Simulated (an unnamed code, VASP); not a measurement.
**One calculation of PtSe2, two programs**

File INCAR:

```
SYSTEM = PtSe2
PREC = Accurate ; ENCUT = 400
EDIFF = 1E-6 ; ISMEAR = 0
SIGMA = 0.05 ; LREAL = .False.
LASPH = .True. ; NELM = 120
ALGO = Normal ; ISIF = 2
LWAVE = .False. ; LCHARG = .False.
LDIPOL = .True. ; IDIPOL = 3
DIPOL = 0.5 0.5 0.293 ; GGA = PE
IVDW = 12 ; NBANDS = 18
GGA_COMPAT = .False. ; NELMDL = -8
```

KPOINTS

```
Automatic mesh
0
Gamma
  9 9 1
  0 0 0
```

File POSCAR:

```
PtSe2
1.0
    3.7062873557      0.0000000000      0.0000000000
   -1.8531436778      3.2097390037      0.0000000000
    0.0000000000      0.0000000000     18.1499252480
Pt Se
1 2
Direct
    0.0000000000      0.0000000000      0.2933875788
    0.3333333333      0.6666666667      0.3663885750
    0.6666666667      0.3333333333      0.2203865826
```

Input for the unnamed code:

```yaml
crystal:
  lattice:
    - [3.7062872665, 0.0, 0.0]
    - [-1.8531436332, 3.2097389265, 0.0]
    - [0.0, 0.0, 18.149925568]
  atoms:
    - { symbol: Pt, position: [0.0, 0.0, 0.2933875824] }
    - { symbol: Se, position: [0.3333333333, 0.6666666667, 0.3663885862] }
    - { symbol: Se, position: [0.6666666667, 0.3333333333, 0.2203865787] }
basis:
  ecutwfc: 420
kpoints:
  mp_grid: { grid: [9, 9, 1] }
hamiltonian:
  xc: pbe
  pseudopotentials: { kind: paw, paw: { folder: soft_1 } }
  dispersion: d3bj
scf:
  occupations: { method: gaussian, width: 0.05 }
output:
  forces: true
  eigenvalues: true
efield:
  axis: 3
  dipole_correction: true
  ramp_width: 0.04
```

Alike in both runs: task single point; functional PBE; dispersion D3(BJ); k mesh 9 × 9 × 1; occupations gaussian, width 0.05 eV; no spin polarisation.

|  | VASP | unnamed code |
| --- | --- | --- |
| version | VASP 6.6.1 | unnamed code |
| potentials or method | VASP PAW PBE potentials, release 64 (Pt, Se), cutoff 400 eV | scalar-relativistic, plane waves, PAW |
| valence electrons in the cell | 22 | 50 |

The unnamed code gave:

| Item | Value |
| --- | --- |
| gap on the k mesh at the Fermi level (eV) | 1.36 |
| least direct gap on the mesh (eV) | 1.59 |

Task: What did VASP give for the same quantities?

Result: gap on the k mesh at the Fermi level (eV): 1.35; least direct gap on the mesh (eV): 1.58.

VASP's potentials hold 22 valence electrons a cell and the unnamed code's 50, so a difference there can come from the potentials and not from the codes.

Spin-orbit coupling is off throughout.

How long it took:

- unnamed code: 5.1 s of wall time on 2 threads of an Arm Neoverse V1, started by `dft run input.yaml --threads 2 --pin off --max-ram 6144MiB --backend cpu --events-out ev --progress --plain --runs-dir out`.

Each run was timed once on a shared host, so it is rough. A run may also have computed things that aren't shown. The unnamed code was a development build.
